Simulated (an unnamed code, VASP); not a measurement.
## VN2 in VASP and in the unnamed code

The input INCAR:

```
SYSTEM = VN2
PREC     = Accurate       ! precision mode
ENCUT    = 520            ! plane-wave cutoff, eV
EDIFF    = 1E-6           ! SCF threshold, eV
ISMEAR   = 0              ! smearing method
SIGMA    = 0.15           ! smearing width, eV
LREAL    = .FALSE.        ! projectors in reciprocal space
LASPH    = .TRUE.         ! aspherical terms in the spheres
NELM     = 100            ! most SCF steps
ALGO     = Normal         ! electronic algorithm
ISIF     = 2              ! what is computed and relaxed
LWAVE    = .FALSE.        ! write WAVECAR
LCHARG   = .FALSE.        ! write CHGCAR
GGA      = PE             ! functional
NBANDS   = 32             ! bands
```

Contents of KPOINTS:

```
regular mesh
0
G
  16 16 16
  0 0 0
```

POSCAR

```
VN2
1.0
   -2.1856492244      2.1210487548      2.4842410747
    2.1856492244     -2.1210487548      2.4842410747
    2.1856492244      2.1210487548     -2.4842410747
V N
2 4
Direct
    0.2500000000      0.2500000000      0.0000000000
    0.7500000000      0.7500000000      0.0000000000
    0.1135731475      0.6135731475      0.7271462950
    0.6135731475      0.8864268525      0.5000000000
    0.8864268525      0.3864268525      0.2728537050
    0.3864268525      0.1135731475      0.5000000000
```

Input for the unnamed code:

```yaml
crystal:
  lattice:
    - [-2.1856492244, 2.1210487548, 2.4842410747]
    - [2.1856492244, -2.1210487548, 2.4842410747]
    - [2.1856492244, 2.1210487548, -2.4842410747]
  atoms:
    - { symbol: V, position: [0.25, 0.25, 0.0] }
    - { symbol: V, position: [0.75, 0.75, 0.0] }
    - { symbol: "N", position: [0.1135731475, 0.6135731475, 0.727146295] }
    - { symbol: "N", position: [0.6135731475, 0.8864268525, 0.5] }
    - { symbol: "N", position: [0.8864268525, 0.3864268525, 0.272853705] }
    - { symbol: "N", position: [0.3864268525, 0.1135731475, 0.5] }
basis:
  ecutwfc: 420
kpoints:
  mp_grid: { grid: [16, 16, 16] }
hamiltonian:
  xc: pbe
scf:
  occupations: { method: gaussian, width: 0.15 }
output:
  forces: true
  stress: true
  eigenvalues: true
```

Change from the starting cell: strain +0.0150 x Voigt [1, -1, 0, 0, 0, 0], atoms carried along.

Alike in both runs: task single point; functional PBE; k mesh 16 × 16 × 16; occupations gaussian, width 0.15 eV; no spin polarisation.

|  | VASP | unnamed code |
| --- | --- | --- |
| version | VASP 6.6.1 | unnamed code |
| potentials or method | VASP PAW PBE potentials, release 64 (V_sv, N) | scalar-relativistic, plane waves, PAW |
| plane-wave cutoff (eV) | 520 | 420 |
| valence electrons in the cell | 46 | 46 |

The unnamed code gave:

- gap on the k mesh at the Fermi level (eV): none
- pressure (GPa): 0.3
- traceless stress, the component that is largest in VASP (GPa): -6.95
- rms of the force components (eV/Å): 0.088

What did VASP give for the same quantities?

gap on the k mesh at the Fermi level (eV): none; pressure (GPa): 1.0; traceless stress, the component that is largest in VASP (GPa): -6.93; rms of the force components (eV/Å): 0.087.

Atom by atom the forces differ by 0.022 eV/Å (rms over components). A gap of «none» marks a metal or a gap that the smearing closes.

How long it took:

|  | VASP | unnamed code |
| --- | --- | --- |
| wall time | not given | 38 s |
| run on | 1 core | 1 thread |
| processor | Intel Xeon Platinum 8259CL (Skylake/Cascade Lake) | Intel Xeon Platinum 8488C (Sapphire Rapids) |
| launch command | `mpirun -np 1 vasp_std > vasp.out` | `dft run input.yaml --threads 1 --pin off --max-ram 2560MiB --backend cpu --events-out ev --progress --plain --runs-dir out` |

Each time is that of a single run on a host shared with other jobs, which can slow it. A run may also have computed things that aren't shown. The unnamed code was a development build. These times show the scale of the cost.
